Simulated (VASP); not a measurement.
Wanted: the native input for a VASP 6.6.1 run.

```
Task                   : single point
Functional             : PBE
Potentials or basis    : VASP PAW PBE potentials, release 64 (B, N)
Cutoff                 : 520 eV
k mesh                 : 10 × 10 × 2
Occupations            : gaussian, width 0.05 eV
Spin                   : no spin polarisation
Dipole correction      : no
Further INCAR settings : ALGO = Normal; EDIFF = 1e-06; NBANDS = 36
```

The structure of BN lies in POSCAR:

```
BN
1.0
   -2.5539396017      0.0000000000      0.0000000000
    1.2769698009     -2.2117765748      0.0000000000
   -1.0215758407      0.0000000000     12.6805650000
B N
6 6
Direct
    0.2417168000      0.6666666667      0.2290413333
    0.1083834667      0.6666666667      0.5623746667
   -0.0249498667      0.6666666667      0.8957080000
    0.6417168000      0.3333333333      0.0623746667
    0.5083834667      0.3333333333      0.3957080000
    0.3750501333      0.3333333333      0.7290413333
    0.2916432000      0.6666666667      0.1042253333
    0.1583098667      0.6666666667      0.4375586667
    0.0249765333      0.6666666667      0.7708920000
    0.2916432000      0.3333333333      0.9375586667
    0.5583098667      0.3333333333      0.2708920000
    0.4249765333      0.3333333333      0.6042253333
```

This cell differs from its parent crystal: the part above a cut slid along it.

One way to write it, as run:

INCAR

```
  PREC = Accurate
  ENCUT = 520
  EDIFF = 1E-6
  ISMEAR = 0
  SIGMA = 0.05
  LREAL = F
  LASPH = T
  NELM = 60
  ALGO = Normal
  ISIF = 2
  LWAVE = F
  LCHARG = F
  GGA = PE
  NBANDS = 36
```

KPOINTS

```
Automatic mesh
0
Gamma
  10 10 2
```

Potentials or basis: VASP PAW PBE potentials, release 64 (B, N).

The run is started by

```console
$ cat potpaw_PBE.64/B/POTCAR potpaw_PBE.64/N/POTCAR > POTCAR
$ mpirun -np 1 vasp_std > vasp.out
```

It gave:

The pressure is 1.1 GPa. The largest force is 3.303 eV/Å. The band gap on the k mesh is 2.88 eV (least direct gap 3.99 eV).

Caveat: the cell differs from its parent crystal (the part above a cut slid along it); the stress differs along the axes, from -9 to 10 GPa; forces of over 1 eV/Å act on the atoms, so gaps and moduli don't describe the material at rest.

Run time: 4 min on 1 thread of Intel(R) Xeon(R) Platinum 8259CL CPU @ 2.50GHz (Skylake/Cascade Lake) (shared host), peak memory 0.31 GiB.
